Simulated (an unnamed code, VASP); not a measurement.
**Ge: VASP beside the unnamed code**

Contents of INCAR:

```
SYSTEM = Ge
PREC     = Accurate       ! precision mode
ENCUT    = 520            ! plane-wave cutoff, eV
EDIFF    = 1E-7           ! SCF threshold, eV
ISMEAR   = 0              ! smearing method
SIGMA    = 0.1            ! smearing width, eV
LREAL    = .False.        ! projectors in reciprocal space
LASPH    = .True.         ! aspherical terms in the spheres
NELM     = 100            ! most SCF steps
ALGO     = Normal         ! electronic algorithm
ISIF     = 2              ! what is computed and relaxed
LWAVE    = .False.        ! write WAVECAR
LCHARG   = .True.         ! write CHGCAR
LDIPOL   = .True.       
IDIPOL   = 3            
DIPOL    = 0.5 0.5 0.500
GGA      = CA             ! functional
LELF     = .True.         ! ELF
LVHAR    = .True.       
LVACPOTAV= .True.       
NBANDS   = 21             ! bands
```

The input KPOINTS:

```
Automatic mesh
0
Gamma
  12 12 1
  0 0 0
```

File POSCAR:

```
Ge
1.0
    3.7680000000      0.0000000000      0.0000000000
   -1.8840000000      3.2631837215      0.0000000000
    0.0000000000      0.0000000000     28.0000000000
Ge
2
Direct
    0.3333333333      0.6666666667      0.5000000000
    0.6666666667      0.3333333333      0.5000000000
```

Input for the unnamed code:

```yaml
crystal:
  lattice:
    - [3.768, 0.0, 0.0]
    - [-1.884, 3.2631837215, 0.0]
    - [0.0, 0.0, 28.0]
  atoms:
    - { symbol: Ge, position: [0.3333333333, 0.6666666667, 0.5] }
    - { symbol: Ge, position: [0.6666666667, 0.3333333333, 0.5] }
  periodic: [true, true, false]
basis:
  ecutwfc: 420
kpoints:
  mp_grid: { grid: [12, 12, 1] }
hamiltonian:
  xc: lda
  pseudopotentials: { kind: paw, paw: { folder: soft_1 } }
scf:
  occupations: { method: gaussian, width: 0.1 }
output:
  forces: true
  stress: true
  eigenvalues: true
```

Alike in both runs: task single point; functional LDA; k mesh 12 × 12 × 1; occupations gaussian, width 0.1 eV; no spin polarisation.

|  | VASP | unnamed code |
| --- | --- | --- |
| version | VASP 6.6.1 | unnamed code |
| potentials or method | VASP PAW LDA potentials, release 64 (Ge_d), cutoff 520 eV | scalar-relativistic, plane waves, PAW |
| valence electrons in the cell | 28 | 28 |

```csv
,VASP,unnamed code,unnamed code less VASP
gap on the k mesh at the Fermi level (eV),none,none,-
"work function, face that differs most (eV)",4.51,4.50,-0.009
```

LDA's correlation is that of Perdew and Zunger in VASP and of Perdew and Wang (1992) in the unnamed code. A gap of «none» marks a metal or a gap that the smearing closes.

Cost of the runs:

|  | VASP | unnamed code |
| --- | --- | --- |
| wall time | not given | 5.4 s |
| run on | 1 core | 1 thread |
| processor | AMD EPYC 7R43 (Zen 3) | Arm Neoverse V2 |
| launch command | `mpirun -np 1 vasp_std > vasp.out` | `dft run input.yaml --threads 1 --pin off --max-ram 3072MiB --backend cpu --events-out ev --progress --plain --runs-dir out` |

Each time is that of a single run on a shared host, so it is rough. A run may also have computed things that aren't shown. The unnamed code was a development build. These times show the scale of the cost.
